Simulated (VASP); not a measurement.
SnS2, 3 atoms in the cell. The cell holds a slab with vacuum, 3 atoms: a = 3.641 Å, b = 3.641 Å, c = 24.040 Å, α = 90.00°, β = 90.00°, γ = 120.00°. 

- Program: VASP 6.6.1
- Task: single point
- Functional: PBE
- Dispersion: D3(BJ)
- Potentials or basis: VASP PAW PBE potentials, release 64 (S, Sn_d)
- Cutoff: 400 eV
- k mesh: 12 × 12 × 1
- Occupations: gaussian, width 0.04 eV
- Spin: no spin polarisation
- Dipole correction: yes
- Further INCAR settings: ALGO = Normal; EDIFF = 1e-06; NBANDS = 20; NELMDL = -8

Potentials or basis: VASP PAW PBE potentials, release 64 (S, Sn_d).

Launch:

```console
$ cat potpaw_PBE.64/S/POTCAR potpaw_PBE.64/Sn_d/POTCAR > POTCAR
$ mpirun -np 1 vasp_std > vasp.out
```

Hardware: 1 thread of Intel Xeon 8481C (shared host).

Task: How long does it take, and how much memory?

Result: It took 120 s on 1 thread of Intel Xeon 8481C (shared host), peak memory 0.32 GiB. Counts: scf iterations 24, k points 19.
